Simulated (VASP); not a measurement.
# NbVO2 (R-3m) in VASP: single point with PBE

Aim: the single point of NbVO2 with PBE.

All numbers are computed with VASP 6.6.1; they aren't measurements. Logs are shortened: lines on timing, memory, paths and dates and some standing lists are left out, and cuts for length are marked.

### 1 The cell of the first run

The structure is trigonal, space group R-3m (No. 166). Conventional cell: a = 2.935 Å, b = 2.935 Å, c = 14.379 Å, α = 90.00°, β = 90.00°, γ = 120.00°. Nb (site symmetry -3m) has 6 O at 2.08 Å within 2.7 Å. V (site symmetry -3m) has 6 O at 2.08 Å within 2.7 Å. O (site symmetry 3m) has 3 Nb at 2.08 Å and 3 V at 2.08 Å within 2.7 Å.

### 2 Single point, PBE, collinear spin, ferromagnetic start

File INCAR:

```
ALGO = Normal ; EDIFF = 1E-7
ENCUT = 520 ; GGA = PE
ISIF = 2 ; ISMEAR = 0
ISPIN = 2 ; LASPH = True
LCHARG = False ; LMAXMIX = 4
LORBIT = 11 ; LREAL = False
LWAVE = False ; MAGMOM = 0 2 0 0
NBANDS = 31 ; NELM = 150
PREC = Accurate ; SIGMA = 0.1
```

File KPOINTS:

```
k-points
0
Gamma
  9 9 9
```

File POSCAR:

```
NbVO2
1.0
    1.4675251616      0.8472760471      4.7929171074
   -1.4675251616      0.8472760471      4.7929171074
    0.0000000000     -1.6945520942      4.7929171074
Nb V O
1 1 2
Direct
    0.5000000000      0.5000000000      0.5000000000
    0.0000000000      0.0000000000      0.0000000000
    0.2500000000      0.2500000000      0.2500000000
    0.7500000000      0.7500000000      0.7500000000
```

Potentials or basis: VASP PAW PBE potentials, release 64 (Nb_sv, V_sv, O).

The run is started by

```
$ cat potpaw_PBE.64/Nb_sv/POTCAR potpaw_PBE.64/V_sv/POTCAR potpaw_PBE.64/O/POTCAR > POTCAR
$ mpirun -np 1 vasp_std > vasp.out
```

OUTCAR:

```text
EDIFF = 1E-7
   ENCUT = 520
   GGA = PE
   ISIF = 2
   ISMEAR = 0
   ISPIN = 2
   LASPH = True
   LORBIT = 11
   LREAL = False
   NELM = 150
   PREC = Accurate

 ion  position               nearest neighbor table
   1  0.500  0.500  0.500-   3 2.08   3 2.08   4 2.08   4 2.08   3 2.08   4 2.08   2 2.94   2 2.94
                             2 2.94   2 2.94   2 2.94   2 2.94
   2  0.000  0.000  0.000-   4 2.08   4 2.08   3 2.08   3 2.08   4 2.08   3 2.08   1 2.94   1 2.94
                             1 2.94   1 2.94   1 2.94   1 2.94
   3  0.250  0.250  0.250-   2 2.08   2 2.08   1 2.08   1 2.08   2 2.08   1 2.08
   4  0.750  0.750  0.750-   1 2.08   1 2.08   2 2.08   2 2.08   1 2.08   2 2.08

  LATTYP: Found a trigonal (rhomboedric) cell.
 ALAT       =     5.0836562825
 COS(alpha) =     0.8333333333

  Lattice vectors:

 A1 = (   1.4675251616,   0.8472760471,   4.7929171074)
 A2 = (  -1.4675251616,   0.8472760471,   4.7929171074)
 A3 = (   0.0000000000,  -1.6945520942,   4.7929171074)

Analysis of symmetry for initial positions (statically):
=====================================================================
 Subroutine PRICEL returns:
 Original cell was already a primitive cell.

 Routine SETGRP: Setting up the symmetry group for a
 trigonal (rhombohedral) supercell.

 Subroutine GETGRP returns: Found 12 space group operations
 (whereof 12 operations were pure point group operations)
 out of a pool of 12 trial point group operations.

The static configuration has the point symmetry D_3d.

Analysis of symmetry for dynamics (positions and initial velocities):
=====================================================================
 Subroutine PRICEL returns:
 Original cell was already a primitive cell.

 Routine SETGRP: Setting up the symmetry group for a
 trigonal (rhombohedral) supercell.

 Subroutine GETGRP returns: Found 12 space group operations
 (whereof 12 operations were pure point group operations)
 out of a pool of 12 trial point group operations.

The dynamic configuration has the point symmetry D_3d.

Analysis of structural, dynamic, and magnetic symmetry:
=====================================================================
 Subroutine PRICEL returns:
 Original cell was already a primitive cell.

 Routine SETGRP: Setting up the symmetry group for a
 trigonal (rhombohedral) supercell.

 Subroutine GETGRP returns: Found 12 space group operations
 (whereof 12 operations were pure point group operations)
 out of a pool of 12 trial point group operations.

The overall configuration has the point symmetry D_3d.

 Subroutine INISYM returns: Found 12 space group operations
 (whereof 12 operations are pure point group operations),
 and found     1 'primitive' translations

----------------------------------------------------------------------------------------

                                     Primitive cell

  volume of cell :      35.7570

  direct lattice vectors                    reciprocal lattice vectors
     1.467525162  0.847276047  4.792917107     0.340709661  0.196708814  0.069547068
    -1.467525162  0.847276047  4.792917107    -0.340709661  0.196708814  0.069547068
     0.000000000 -1.694552094  4.792917107     0.000000000 -0.393417629  0.069547068

  length of vectors
     5.083656282  5.083656282  5.083656282     0.399517491  0.399517491  0.399517491

  position of ions in fractional coordinates (direct lattice)
     0.500000000  0.500000000  0.500000000
     0.000000000  0.000000000  0.000000000
     0.250000000  0.250000000  0.250000000
     0.750000000  0.750000000  0.750000000

  ion indices of the primitive-cell ions
   primitive index   ion index
                 1           1
                 2           2
                 3           3
                 4           4

----------------------------------------------------------------------------------------

 KPOINTS: k-points

Automatic generation of k-mesh.
 Grid dimensions read from file:
 generate k-points for:    9    9    9

 Generating k-lattice:

  Cartesian coordinates                     Fractional coordinates (reciprocal lattice)
     0.037856629  0.021856535  0.007727452     0.111111111  0.000000000 -0.000000000
    -0.037856629  0.021856535  0.007727452     0.000000000  0.111111111 -0.000000000
     0.000000000 -0.043713070  0.007727452    -0.000000000 -0.000000000  0.111111111

  Length of vectors
     0.044390832  0.044390832  0.044390832

  Shift w.r.t. Gamma in fractional coordinates (k-lattice)
     0.000000000  0.000000000  0.000000000

 Subroutine IBZKPT returns following result:
 ===========================================

 Found     85 irreducible k-points:

 Following reciprocal coordinates:
            Coordinates               Weight
  0.000000  0.000000  0.000000      1.000000
  0.111111  0.000000 -0.000000      6.000000
  0.222222  0.000000 -0.000000      6.000000
  0.333333  0.000000 -0.000000      6.000000
  0.444444  0.000000 -0.000000      6.000000
  0.111111  0.111111 -0.000000      6.000000
[... 16 lines left out ...]
 -0.333333  0.333333  0.000000      6.000000
  0.444444  0.444444 -0.000000      6.000000
 [... further k-points ...]
   k-points           NKPTS =     85   k-points in BZ     NKDIM =     85   number of bands    NBANDS=     31
   number of dos      NEDOS =    301   number of ions     NIONS =      4
   total plane-waves  NPLWV =  64000
   dimension x,y,z NGX =    40 NGY =   40 NGZ =   40
   dimension x,y,z NGXF=    80 NGYF=   80 NGZF=   80
   ions per type =               1   1   2
   NGX,Y,Z   is equivalent  to a cutoff of  13.08, 13.08, 13.08 a.u.
   NGXF,Y,Z  is equivalent  to a cutoff of  26.16, 26.16, 26.16 a.u.
 SYSTEM =  unknown system
   PREC   = accura    normal or accurate (medium, high low for compatibility)
   ISTART =      0    job   : 0-new  1-cont  2-samecut
   ICHARG =      2    charge: 1-file 2-atom 10-const
   ISPIN  =      2    spin polarized calculation?
   LNONCOLLINEAR =      F non collinear calculations
   LSORBIT =      F    spin-orbit coupling
   LASPH  =      T    aspherical Exc in radial PAW
   ENCUT  =  520.0 eV  38.22 Ry    6.18 a.u.   9.45  9.45  9.45*2*pi/ulx,y,z
   NELM   =    150;   NELMIN=  2; NELMDL= -5     # of ELM steps
   EDIFF  = 0.1E-06   stopping-criterion for ELM
   LREAL  =      F    real-space projection
   EDIFFG = 0.1E-05   stopping-criterion for IOM
   NSW    =      0    number of steps for IOM
   IBRION =     -1    ionic relax: 0-MD 1-quasi-New 2-CG
   NFREE  =      0    steps in history (QN), initial steepest desc. (CG)
   ISIF   =      2    stress and relaxation
   ISYM   =      2    0-nonsym 1-usesym 2-fastsym
   POTIM  = 0.5000    time-step for ionic-motion
   TEBEG  =    0.0;   TEEND  =   0.0 temperature during run
   PSTRESS=    0.0 pullay stress
   NELECT =      38.0000    total number of electrons
   NUPDOWN=      -1.0000    fix difference up-down
   EMIN   =  10.00;   EMAX   =-10.00  energy-range for DOS
   EFERMI =   0.00;   METHOD = LEGACY
   ISMEAR =     0;   SIGMA  =   0.10  broadening in eV -4-tet -1-fermi 0-gaus
   EFERMI_NEDOS =   21; number of points for ismear=-14 and -15
   IALGO  =     38    algorithm
   IMIX   =      4    mixing-type and parameters
     AMIX     =   0.40;   BMIX     =  1.00
     AMIX_MAG =   1.60;   BMIX_MAG =  1.00
  volume/ion in A,a.u.               =       8.94        60.33
  Fermi-wavevector in a.u.,A,eV,Ry     =   1.670637  3.157047 37.974250  2.791029
  Thomas-Fermi vector in A             =   2.756100
   LORBIT       =     11    0 simple, 1 ext, 2 COOP (PROOUT), +10 PAW based schemes
   GGA     = PE    functional components
   LHFCALC =     F    Hartree Fock is set to
   AEXX    =    0.0000 exact exchange contribution
   IVDW    =     0    specifies the selected vdW correction
   LEPSILON=     F    determine dielectric tensor
   LRPA    =     F    only Hartree local field effects (RPA)
 spin polarized calculation
 Gauss-broadening in eV      SIGMA  =   0.10
  energy-cutoff  :      520.00
  volume of cell :       35.76
 maximum number of plane-waves:      1007
 NGX is ok and might be reduce to    40
   NGX = 19   NGY = 19   NGZ = 19

 number of electron      37.9999999 magnetization       1.3539446

 Free energy of the ion-electron system (eV)
  ---------------------------------------------------
  ext. energy  EPLUGINS =         0.00000000
  ---------------------------------------------------
  free energy    TOTEN  =       -33.66419102 eV

  energy without entropy =      -33.64429915  energy(sigma->0) =      -33.65424509

 E-fermi :  14.8682     XC(G=0): -13.8451

 val. band max:       14.8678821736   @ k =  -0.2222   0.2222   0.1111
 cond. band min:      14.8699370316   @ k =  -0.1111   0.3333   0.1111
 fundamental gap:      0.0020548580
 Fermi energy:        14.8681904984

 spin component 1

 k-point     1 :       0.0000    0.0000    0.0000
  band No.  band energies     occupation
      1     -50.7593      1.00000
      2     -41.6217      1.00000
      3     -24.8398      1.00000
      4     -24.5196      1.00000
      5     -24.5196      1.00000
      6     -18.2048      1.00000
[... 23 lines left out ...]
     30      26.3737      0.00000
     31      28.4913      0.00000

 k-point     2 :       0.1111    0.0000   -0.0000
  band No.  band energies     occupation
      1     -50.7538      1.00000
      2     -41.5996      1.00000
      3     -24.8259      1.00000
      4     -24.5649      1.00000
      5     -24.5291      1.00000
      6     -18.1598      1.00000
[... 23 lines left out ...]
     30      26.4206      0.00000
     31      27.9775      0.00000

 k-point     3 :       0.2222    0.0000   -0.0000
  band No.  band energies     occupation
      1     -50.7397      1.00000
      2     -41.5430      1.00000
      3     -24.7916      1.00000
      4     -24.6778      1.00000
      5     -24.5532      1.00000
      6     -18.0534      1.00000
[... 703 lines left out ...]
     30      25.8789      0.00000
     31      27.0708      0.00000

 k-point    24 :       0.4444    0.4444   -0.0000
  band No.  band energies     occupation
      1     -50.7131      1.00000
      2     -41.4344      1.00000
      3     -24.8954      1.00000
      4     -24.7335      1.00000
      5     -24.5990      1.00000
      6     -18.7284      1.00000
[... 23 lines left out ...]
     30      26.9831      0.00000
     31      28.5533      0.00000

 [... further k-points ...]

 spin component 2

 k-point     1 :       0.0000    0.0000    0.0000
  band No.  band energies     occupation
      1     -49.4247      1.00000
      2     -41.6826      1.00000
      3     -23.5763      1.00000
      4     -23.1887      1.00000
      5     -23.1887      1.00000
      6     -18.2579      1.00000
[... 23 lines left out ...]
     30      26.7790      0.00000
     31      28.7471      0.00000

 k-point     2 :       0.1111    0.0000   -0.0000
  band No.  band energies     occupation
      1     -49.4189      1.00000
      2     -41.6604      1.00000
      3     -23.5596      1.00000
      4     -23.2373      1.00000
      5     -23.1987      1.00000
      6     -18.2156      1.00000
[... 23 lines left out ...]
     30      26.7116      0.00000
     31      28.2913      0.00000

 k-point     3 :       0.2222    0.0000   -0.0000
  band No.  band energies     occupation
      1     -49.4042      1.00000
      2     -41.6039      1.00000
      3     -23.5180      1.00000
      4     -23.3585      1.00000
      5     -23.2239      1.00000
      6     -18.1150      1.00000
[... 703 lines left out ...]
     30      26.0416      0.00000
     31      27.0661      0.00000

 k-point    24 :       0.4444    0.4444   -0.0000
  band No.  band energies     occupation
      1     -49.3765      1.00000
      2     -41.4952      1.00000
      3     -23.5952      1.00000
      4     -23.4498      1.00000
      5     -23.2724      1.00000
      6     -18.7846      1.00000
[... 23 lines left out ...]
     30      27.1847      0.00000
     31      28.7351      0.00000

 [... further k-points ...]

------------------------ aborting loop because EDIFF is reached ----------------------------------------

  FORCE on cell =-STRESS in cart. coord.  units (eV):
  Direction    XX          YY          ZZ          XY          YZ          ZX
  --------------------------------------------------------------------------------------
  -------------------------------------------------------------------------------------
  Total       11.6494060     11.6494060     10.0493915      0.0000000     -0.0000000      0.0000000
  in kB      521.9786161    521.9786162    450.2862602      0.0000000     -0.0000000      0.0000000
  external PRESSURE =     498.0811642 kB  Pullay stress =       0.0000000 kB

 VOLUME and BASIS-vectors are now :
 -----------------------------------------------------------------------------
  energy-cutoff  :      520.00
  volume of cell :       35.76
      direct lattice vectors                 reciprocal lattice vectors
     1.467525162  0.847276047  4.792917107     0.340709661  0.196708814  0.069547068
    -1.467525162  0.847276047  4.792917107    -0.340709661  0.196708814  0.069547068
     0.000000000 -1.694552094  4.792917107     0.000000000 -0.393417629  0.069547068

 POSITION                                       TOTAL-FORCE (eV/Angst)
 -----------------------------------------------------------------------------------
      0.00000      0.00000      7.18938         0.000000     -0.000000     -0.000000
      0.00000      0.00000      0.00000        -0.000000      0.000000     -0.000000
      0.00000      0.00000      3.59469        -0.000000      0.000000      2.920354
      0.00000      0.00000     10.78406        -0.000000     -0.000000     -2.920354
 -----------------------------------------------------------------------------------
    total drift:                                0.000000      0.000000      0.000000

  FREE ENERGIE OF THE ION-ELECTRON SYSTEM (eV)
  ---------------------------------------------------
  free  energy   TOTEN  =       -33.6641910217 eV

  energy  without entropy=      -33.6442991486  energy(sigma->0) =      -33.65424509

 total charge

# of ion       s       p       d       tot
------------------------------------------
    1        2.144   6.062   2.724  10.930
    2        2.177   6.184   3.341  11.702
    3        1.552   3.593   0.000   5.145
    4        1.552   3.593   0.000   5.145
--------------------------------------------------
tot          7.425  19.432   6.066  32.923

 magnetization (x)

# of ion       s       p       d       tot
------------------------------------------
    1       -0.001  -0.002  -0.095  -0.098
    2        0.008   0.008   1.331   1.346
    3       -0.000   0.021   0.000   0.021
    4       -0.000   0.021   0.000   0.021
--------------------------------------------------
tot          0.006   0.048   1.236   1.290
```

It took 7.8 min on 1 thread of Intel Xeon Platinum 8488C (Sapphire Rapids), shared host; peak memory 0.39 GiB.

Results:

* Free energy: -33.6642 eV
* Pressure: 49.8 GPa
* Largest force: 2.920 eV/Å
* Net moment: 1.35 μB per cell
* Site moments: Nb -0.10; V +1.35; O +0.02 μB
* Valence electrons inside the program's atomic spheres: Nb 10.93; V 11.70; O 5.14

Forces in eV/Å, atoms in the order of the input:
```
Nb   0.000  0.000  0.000
V    0.000  0.000  0.000
O    0.000  0.000  2.920
O    0.000  0.000 -2.920
```

Stress tensor (GPa, compression positive):
```
52.20  0.00  0.00
 0.00 52.20  0.00
 0.00  0.00 45.03
```

Levels at points of the mesh, in eV from the Fermi level:
Spin up:
| k point | band 16 | band 17 | band 18 | band 19 | band 20 | band 21 | band 22 | band 23 | band 24 | band 25 |
| --- | --- | --- | --- | --- | --- | --- | --- | --- | --- | --- |
| (0.00, 0.00, 0.00) | -6.61 | -2.42 | -2.41 | -2.41 | -0.59 | -0.59 | 0.15 | 0.56 | 0.56 | 0.97 |
Spin down:
| k point | band 15 | band 16 | band 17 | band 18 | band 19 | band 20 | band 21 | band 22 |
| --- | --- | --- | --- | --- | --- | --- | --- | --- |
| (0.00, 0.00, 0.00) | -6.56 | -6.56 | -1.83 | -1.83 | -1.77 | -0.10 | -0.10 | 0.63 |

Caveat: the cell stands under pressure; semilocal functionals often make such compounds metallic where correlation or magnetic order opens a gap, which also shifts bond lengths; forces of over 1 eV/Å act on the atoms, so gaps and moduli don't describe the material at rest. With open d or f shells a metallic result of PBE can be an artefact of self-interaction; +U or a hybrid may open a gap.
